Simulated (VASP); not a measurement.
Here is a VASP 6.6.1 calculation.

The input INCAR:

```
ALGO     = Normal         # electronic algorithm
EDIFF    = 1E-6           # SCF threshold, eV
ENCUT    = 520            # plane-wave cutoff, eV
GGA      = PE             # functional
ISIF     = 2              # what is computed and relaxed
ISMEAR   = 0              # smearing method
IVDW     = 12             # dispersion correction
LASPH    = T              # aspherical terms in the spheres
LCHARG   = T              # write CHGCAR
LELF     = T              # ELF
LREAL    = F              # projectors in reciprocal space
LVHAR    = T            
LWAVE    = F              # write WAVECAR
NBANDS   = 44             # bands
NELM     = 80             # most SCF steps
PREC     = Accurate       # precision mode
SIGMA    = 0.1            # smearing width, eV
```

KPOINTS

```
k-points
0
Gamma
  4 4 4
```

File POSCAR:

```
CO2
1.0
    5.1542546098      0.0000000000      0.0000000000
    0.0000000000      5.1542546098      0.0000000000
    0.0000000000      0.0000000000      5.1542546098
C O
4 8
Direct
    0.0000000000      0.0000000000      0.0000000000
    0.5000000000      0.0000000000      0.5000000000
    0.5000000000      0.5000000000      0.0000000000
    0.0000000000      0.5000000000      0.5000000000
    0.1304650962      0.1304650962      0.1304650962
    0.3695349038      0.8695349038      0.6304650962
    0.6304650962      0.3695349038      0.8695349038
    0.8695349038      0.6304650962      0.3695349038
    0.8695349038      0.8695349038      0.8695349038
    0.6304650962      0.1304650962      0.3695349038
    0.3695349038      0.6304650962      0.1304650962
    0.1304650962      0.3695349038      0.6304650962
```

Potentials or basis: VASP PAW PBE potentials, release 64 (C, O).

Command:

```console
$ cat potpaw_PBE.64/C/POTCAR potpaw_PBE.64/O/POTCAR > POTCAR
$ mpirun -np 1 vasp_std > vasp.out
```

Task: Predict the largest force.

Result: 0.651 eV/Å.

Task: Estimate the band gap on the k mesh.

Result: 7.14 eV.

Forces in eV/Å, atoms in the order of the input:
```
C    0.000  0.000  0.000
C    0.000  0.000  0.000
C    0.000  0.000  0.000
C    0.000  0.000  0.000
O    0.376  0.376  0.376
O   -0.376 -0.376  0.376
O    0.376 -0.376 -0.376
O   -0.376  0.376 -0.376
O   -0.376 -0.376 -0.376
O    0.376  0.376 -0.376
O   -0.376  0.376  0.376
O    0.376 -0.376  0.376
```

 A k mesh can miss the band edges.

The PBE+D3(BJ) single point behind this (12 atoms in its input) took 50 s (wall time) on one MPI rank of virtual AMD Turin. The host was shared with other jobs.
